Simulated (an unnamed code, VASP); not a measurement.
# Al2O3: VASP beside the unnamed code

Contents of INCAR:

```
AGGAC = 1.0
AGGAX = 1.0
ALDAC = 0.0
ALDAX = 1.0
ALGO = Normal
EDIFF = 1E-6
ENCUT = 600
GGA = B5
GGA_COMPAT = F
ISIF = 2
ISMEAR = 0
LASPH = T
LCHARG = F
LREAL = F
LWAVE = F
NBANDS = 20
NELM = 120
PREC = Accurate
SIGMA = 0.01
```

KPOINTS

```
k-points
0
Gamma
  3 3 3
```

File POSCAR:

```
Al2O3
1.0
    1.4149790462      0.8169385332      5.4367963977
   -1.4149790462      0.8169385332      5.4367963977
    0.0000000000     -1.6338770665      5.4367963977
Al O
2 3
Direct
    0.8070612800      0.8070612800      0.8070612800
    0.3067396100      0.3067396100      0.3067396100
    0.9718274100      0.9718274100      0.9718274100
    0.4178758700      0.4178758700      0.4178758700
    0.1934948100      0.1934948100      0.1934948100
```

Input for the unnamed code:

```yaml
crystal:
  lattice:
    - [1.4149790462, 0.8169385332, 5.4367963977]
    - [-1.4149790462, 0.8169385332, 5.4367963977]
    - [0.0, -1.6338770665, 5.4367963977]
  atoms:
    - { symbol: Al, position: [0.80706128, 0.80706128, 0.80706128] }
    - { symbol: Al, position: [0.30673961, 0.30673961, 0.30673961] }
    - { symbol: O, position: [0.97182741, 0.97182741, 0.97182741] }
    - { symbol: O, position: [0.41787587, 0.41787587, 0.41787587] }
    - { symbol: O, position: [0.19349481, 0.19349481, 0.19349481] }
basis:
  ecutrho_ratio: 10
kpoints:
  mp_grid: { grid: [3, 3, 3] }
hamiltonian:
  xc: blyp
scf:
  occupations: { method: fixed }
  mixing: { beta: 0.11 }
  max_iter: 67
output:
  forces: true
  stress: true
  eigenvalues: true
  populations: true
```

Alike in both runs: task single point; functional BLYP; k mesh 3 × 3 × 3; no spin polarisation.

```csv
,VASP,unnamed code
version,VASP 6.6.1,unnamed code
potentials or method,"VASP PAW PBE potentials, release 64 (Al, O)","scalar-relativistic, plane waves, PAW"
plane-wave cutoff (eV),600,420
occupations,"gaussian, width 0.01 eV",fixed
valence electrons in the cell,24,24
```

|  | VASP | unnamed code | unnamed code less VASP |
| --- | --- | --- | --- |
| gap on the k mesh at the Fermi level (eV) | 6.26 | 6.25 | -0.005 |
| least direct gap on the mesh (eV) | 6.26 | 6.25 | -0.005 |
| rms of the force components (eV/Å) | 0.186 | 0.186 | +0.0001 |

VASP's potentials were made for PBE, not for BLYP. Atom by atom the forces differ by 0.004 eV/Å (rms over components).

The k mesh is coarse, so the values compare programs but aren't converged.

Time and hardware:

|  | VASP | unnamed code |
| --- | --- | --- |
| wall time | not given | 3.4 s |
| run on | 1 core | 1 thread |
| processor | Intel Xeon Platinum 8375C (Ice Lake) | not recorded |
| launch command | `mpirun -np 1 vasp_std > vasp.out` | `dft run input.yaml --threads 1 --pin off --max-ram 1331MiB --backend cpu --events-out ev --progress --plain --runs-dir out` |

Each time is that of a single run on a host shared with other jobs, which can slow it. A time includes anything else that the run computed. The unnamed code was a development build.
